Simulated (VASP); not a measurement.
# Pd (Fm-3m) in VASP: a series of runs

The runs below take Pd through single point, relaxation of cell and atoms, with LDA.

Everything below comes from runs of VASP 6.6.1. Logs are shortened: lines on timing, memory, paths and dates and some standing lists are left out, and cuts for length are marked.

## (1) The cell of the first run

The structure is cubic, space group Fm-3m (No. 225). Conventional cell: a = 3.846 Å, b = 3.846 Å, c = 3.846 Å, α = 90.00°, β = 90.00°, γ = 90.00°. Within 3.6 Å of Pd (site symmetry m-3m) lie 12 Pd at 2.72 Å.

## (2) Single point, LDA

INCAR

```
SYSTEM = Pd
PREC = Accurate ; ENCUT = 500
EDIFF = 1E-6 ; ISMEAR = 0
SIGMA = 0.1 ; LREAL = .FALSE.
LASPH = .TRUE. ; NELM = 120
ALGO = Normal ; ISIF = 2
LWAVE = .FALSE. ; LCHARG = .TRUE.
LELF = .TRUE. ; LVHAR = .TRUE.
NBANDS = 11 ; GGA_COMPAT = .FALSE.
```

KPOINTS

```
regular mesh
0
G
  8 8 8
  0 0 0
```

POSCAR

```
Pd
1.0
    0.0000000000      1.9227552155      1.9227552155
    1.9227552155      0.0000000000      1.9227552155
    1.9227552155      1.9227552155      0.0000000000
Pd
1
Direct
    0.0000000000      0.0000000000      0.0000000000
```

Potentials or basis: VASP PAW LDA potentials, release 64 (Pd).

The run is started by

```
$ cat potpaw_LDA.64/Pd/POTCAR > POTCAR
$ mpirun -np 1 vasp_std > vasp.out
```

OUTCAR:

```text
SYSTEM = Pd
   PREC = Accurate
   ENCUT = 500
   EDIFF = 1E-6
   ISMEAR = 0
   LREAL = .FALSE.
   LASPH = .TRUE.
   NELM = 120
   ISIF = 2

 ion  position               nearest neighbor table
   1  0.000  0.000  0.000-

  LATTYP: Found a face centered cubic cell.
 ALAT       =     3.8455104310

  Lattice vectors:

 A1 = (   0.0000000000,   1.9227552155,   1.9227552155)
 A2 = (   1.9227552155,   0.0000000000,   1.9227552155)
 A3 = (   1.9227552155,   1.9227552155,   0.0000000000)

Analysis of symmetry for initial positions (statically):
=====================================================================
 Subroutine PRICEL returns:
 Original cell was already a primitive cell.

 Routine SETGRP: Setting up the symmetry group for a
 face centered cubic supercell.

 Subroutine GETGRP returns: Found 48 space group operations
 (whereof 48 operations were pure point group operations)
 out of a pool of 48 trial point group operations.

The static configuration has the point symmetry O_h .

Analysis of symmetry for dynamics (positions and initial velocities):
=====================================================================
 Subroutine PRICEL returns:
 Original cell was already a primitive cell.

 Routine SETGRP: Setting up the symmetry group for a
 face centered cubic supercell.

 Subroutine GETGRP returns: Found 48 space group operations
 (whereof 48 operations were pure point group operations)
 out of a pool of 48 trial point group operations.

The dynamic configuration has the point symmetry O_h .

 Subroutine INISYM returns: Found 48 space group operations
 (whereof 48 operations are pure point group operations),
 and found     1 'primitive' translations

----------------------------------------------------------------------------------------

                                     Primitive cell

  volume of cell :      14.2168

  direct lattice vectors                    reciprocal lattice vectors
     0.000000000  1.922755216  1.922755216    -0.260043502  0.260043502  0.260043502
     1.922755216  0.000000000  1.922755216     0.260043502 -0.260043502  0.260043502
     1.922755216  1.922755216  0.000000000     0.260043502  0.260043502 -0.260043502

  length of vectors
     2.719186503  2.719186503  2.719186503     0.450408558  0.450408558  0.450408558

  position of ions in fractional coordinates (direct lattice)
     0.000000000  0.000000000  0.000000000

  ion indices of the primitive-cell ions
   primitive index   ion index
                 1           1

----------------------------------------------------------------------------------------

 KPOINTS: regular mesh

Automatic generation of k-mesh.
 Grid dimensions read from file:
 generate k-points for:    8    8    8

 Generating k-lattice:

  Cartesian coordinates                     Fractional coordinates (reciprocal lattice)
    -0.032505438  0.032505438  0.032505438     0.125000000  0.000000000  0.000000000
     0.032505438 -0.032505438  0.032505438     0.000000000  0.125000000  0.000000000
     0.032505438  0.032505438 -0.032505438     0.000000000  0.000000000  0.125000000

  Length of vectors
     0.056301070  0.056301070  0.056301070

  Shift w.r.t. Gamma in fractional coordinates (k-lattice)
     0.000000000  0.000000000  0.000000000

 Subroutine IBZKPT returns following result:
 ===========================================

 Found     29 irreducible k-points:

 Following reciprocal coordinates:
            Coordinates               Weight
  0.000000  0.000000  0.000000      1.000000
  0.125000  0.000000  0.000000      8.000000
  0.250000  0.000000  0.000000      8.000000
  0.375000  0.000000  0.000000      8.000000
  0.500000  0.000000  0.000000      4.000000
  0.125000  0.125000  0.000000      6.000000
[... 16 lines left out ...]
  0.500000  0.250000  0.125000     48.000000
 -0.375000  0.250000  0.125000     24.000000
 [... further k-points ...]
   k-points           NKPTS =     29   k-points in BZ     NKDIM =     29   number of bands    NBANDS=     11
   number of dos      NEDOS =    301   number of ions     NIONS =      1
   total plane-waves  NPLWV =   8000
   dimension x,y,z NGX =    20 NGY =   20 NGZ =   20
   dimension x,y,z NGXF=    40 NGYF=   40 NGZF=   40
   ions per type =               1
   NGX,Y,Z   is equivalent  to a cutoff of  12.23, 12.23, 12.23 a.u.
   NGXF,Y,Z  is equivalent  to a cutoff of  24.46, 24.46, 24.46 a.u.
 SYSTEM =  Pd
   PREC   = accura    normal or accurate (medium, high low for compatibility)
   ISTART =      0    job   : 0-new  1-cont  2-samecut
   ICHARG =      2    charge: 1-file 2-atom 10-const
   ISPIN  =      1    spin polarized calculation?
   LNONCOLLINEAR =      F non collinear calculations
   LSORBIT =      F    spin-orbit coupling
   LASPH  =      T    aspherical Exc in radial PAW
   ENCUT  =  500.0 eV  36.75 Ry    6.06 a.u.   4.96  4.96  4.96*2*pi/ulx,y,z
   NELM   =    120;   NELMIN=  2; NELMDL= -5     # of ELM steps
   EDIFF  = 0.1E-05   stopping-criterion for ELM
   LREAL  =      F    real-space projection
   EDIFFG = 0.1E-04   stopping-criterion for IOM
   NSW    =      0    number of steps for IOM
   IBRION =     -1    ionic relax: 0-MD 1-quasi-New 2-CG
   NFREE  =      0    steps in history (QN), initial steepest desc. (CG)
   ISIF   =      2    stress and relaxation
   ISYM   =      2    0-nonsym 1-usesym 2-fastsym
   POTIM  = 0.5000    time-step for ionic-motion
   TEBEG  =    0.0;   TEEND  =   0.0 temperature during run
   PSTRESS=    0.0 pullay stress
   NELECT =      10.0000    total number of electrons
   NUPDOWN=      -1.0000    fix difference up-down
   EMIN   =  10.00;   EMAX   =-10.00  energy-range for DOS
   EFERMI =   0.00;   METHOD = LEGACY
   ISMEAR =     0;   SIGMA  =   0.10  broadening in eV -4-tet -1-fermi 0-gaus
   EFERMI_NEDOS =   21; number of points for ismear=-14 and -15
   IALGO  =     38    algorithm
   IMIX   =      4    mixing-type and parameters
     AMIX     =   0.40;   BMIX     =  1.00
     AMIX_MAG =   1.60;   BMIX_MAG =  1.00
  volume/ion in A,a.u.               =      14.22        95.94
  Fermi-wavevector in a.u.,A,eV,Ry     =   1.455931  2.751311 28.840752  2.119735
  Thomas-Fermi vector in A             =   2.572908
   LORBIT       =      0    0 simple, 1 ext, 2 COOP (PROOUT), +10 PAW based schemes
   GGA     = CA    functional components
   LHFCALC =     F    Hartree Fock is set to
   AEXX    =    0.0000 exact exchange contribution
   IVDW    =     0    specifies the selected vdW correction
   LEPSILON=     F    determine dielectric tensor
   LRPA    =     F    only Hartree local field effects (RPA)
 non-spin polarized calculation
 Gauss-broadening in eV      SIGMA  =   0.10
  energy-cutoff  :      500.00
  volume of cell :       14.22
 maximum number of plane-waves:       371
   NGX =  9   NGY =  9   NGZ =  9

 number of electron      10.0000005 magnetization

 Free energy of the ion-electron system (eV)
  ---------------------------------------------------
  ext. energy  EPLUGINS =         0.00000000
  ---------------------------------------------------
  free energy    TOTEN  =        -6.47253171 eV

  energy without entropy =       -6.46004477  energy(sigma->0) =       -6.46628824

 E-fermi :  10.3494     XC(G=0): -13.7381

 val. band max:       10.3039357654   @ k =  -0.3750   0.3750   0.1250
 cond. band min:      10.3603594235   @ k =   0.5000   0.2500   0.0000
 fundamental gap:      0.0564236580
 Fermi energy:        10.3494476220

 k-point     1 :       0.0000    0.0000    0.0000
  band No.  band energies     occupation
      1       2.7081      2.00000
      2       7.2282      2.00000
      3       7.2282      2.00000
      4       7.2282      2.00000
      5       8.9713      2.00000
      6       8.9713      2.00000
      7      27.3748      0.00000
      8      32.3009      0.00000
      9      32.3009      0.00000
     10      32.3009      0.00000
     11      35.9807      0.00000

 k-point     2 :       0.1250    0.0000    0.0000
  band No.  band energies     occupation
      1       3.2739      2.00000
      2       7.0443      2.00000
      3       7.4122      2.00000
      4       7.4122      2.00000
      5       8.8972      2.00000
      6       8.8972      2.00000
      7      27.9076      0.00000
      8      29.6204      0.00000
      9      32.9906      0.00000
     10      32.9906      0.00000
     11      36.0184      0.00000

 k-point     3 :       0.2500    0.0000    0.0000
  band No.  band energies     occupation
      1       4.4444      2.00000
      2       7.1717      2.00000
      3       7.5421      2.00000
      4       7.5421      2.00000
      5       9.1254      2.00000
      6       9.1254      2.00000
      7      25.0183      0.00000
      8      28.5250      0.00000
      9      34.2541      0.00000
     10      34.2541      0.00000
     11      35.9246      0.00000

 k-point     4 :       0.3750    0.0000    0.0000
  band No.  band energies     occupation
      1       4.6974      2.00000
      2       7.3109      2.00000
      3       7.3109      2.00000
      4       9.1946      2.00000
      5       9.8663      2.00000
      6       9.8663      2.00000
      7      20.4854      0.00000
      8      27.3382      0.00000
      9      32.6271      0.00000
     10      32.6271      0.00000
     11      35.9965      0.00000

 k-point     5 :       0.5000    0.0000    0.0000
  band No.  band energies     occupation
      1       4.6055      2.00000
      2       7.1790      2.00000
      3       7.1790      2.00000
      4      10.2637      1.77466
      5      10.2637      1.77466
      6      11.0952      0.00000
      7      17.8136      0.00000
      8      26.7518      0.00000
      9      31.5178      0.00000
     10      31.5178      0.00000
     11      36.0056      0.00000
[... 211 lines left out ...]
 k-point    21 :       0.5000    0.5000    0.0000
  band No.  band energies     occupation
      1       4.5010      2.00000
      2       4.8075      2.00000
      3      10.2393      1.88073
      4      10.6015      0.00036
      5      10.6015      0.00036
      6      13.4871      0.00000
      7      21.3605      0.00000
      8      23.5017      0.00000
      9      23.5017      0.00000
     10      32.3038      0.00000
     11      32.5143      0.00000

 k-point    22 :       0.3750    0.2500    0.1250
  band No.  band energies     occupation
      1       5.4847      2.00000
      2       6.1372      2.00000
      3       7.2714      2.00000
      4       8.6007      2.00000
      5       8.8004      2.00000
      6      10.5472      0.00517
      7      25.5335      0.00000
      8      26.4454      0.00000
      9      29.8341      0.00000
     10      32.4280      0.00000
     11      35.8830      0.00000

 k-point    23 :       0.5000    0.2500    0.1250
  band No.  band energies     occupation
      1       5.6577      2.00000
      2       6.5857      2.00000
      3       7.0155      2.00000
      4       8.4043      2.00000
      5       9.7141      2.00000
      6      12.7852      0.00000
      7      21.1670      0.00000
      8      25.6389      0.00000
      9      27.8163      0.00000
     10      32.5951      0.00000
     11      36.1559      0.00000

 k-point    24 :      -0.3750    0.2500    0.1250
  band No.  band energies     occupation
      1       5.5947      2.00000
      2       6.3788      2.00000
      3       7.6377      2.00000
      4       8.1581      2.00000
      5      10.1137      1.99914
      6      15.1709      0.00000
      7      17.8165      0.00000
      8      26.1440      0.00000
      9      26.4773      0.00000
     10      31.5936      0.00000
     11      36.0278      0.00000

 [... further k-points ...]
[... 5 lines left out ...]
  --------------------------------------------------------------------------------------
  -------------------------------------------------------------------------------------
  Total        0.0198763      0.0198763      0.0198763     -0.0000000     -0.0000000      0.0000000
  in kB        2.2399844      2.2399844      2.2399844     -0.0000000     -0.0000000      0.0000000
  external PRESSURE =       2.2399844 kB  Pullay stress =       0.0000000 kB

 VOLUME and BASIS-vectors are now :
 -----------------------------------------------------------------------------
  energy-cutoff  :      500.00
  volume of cell :       14.22
      direct lattice vectors                 reciprocal lattice vectors
     0.000000000  1.922755216  1.922755216    -0.260043502  0.260043502  0.260043502
     1.922755216  0.000000000  1.922755216     0.260043502 -0.260043502  0.260043502
     1.922755216  1.922755216  0.000000000     0.260043502  0.260043502 -0.260043502

 POSITION                                       TOTAL-FORCE (eV/Angst)
 -----------------------------------------------------------------------------------
      0.00000      0.00000      0.00000         0.000000      0.000000     -0.000000
 -----------------------------------------------------------------------------------
    total drift:                                0.000000      0.000000      0.000000

  FREE ENERGIE OF THE ION-ELECTRON SYSTEM (eV)
  ---------------------------------------------------
  free  energy   TOTEN  =        -6.4725317118 eV

  energy  without entropy=       -6.4600447748  energy(sigma->0) =       -6.46628824
```

Run time: 4.1 s. Hardware: 1 thread of Intel Xeon 8481C, shared host; peak memory 0.12 GiB.

Results:

- Free energy: -6.4725 eV
- Pressure: 0.2 GPa
- Band gap on the k mesh: zero (bands 5 and 6 overlap by 1.71 eV)

(Part 1 of 2 ends here.)

The gap in the log of VASP goes by the Fermi energy; the results here count the filled bands.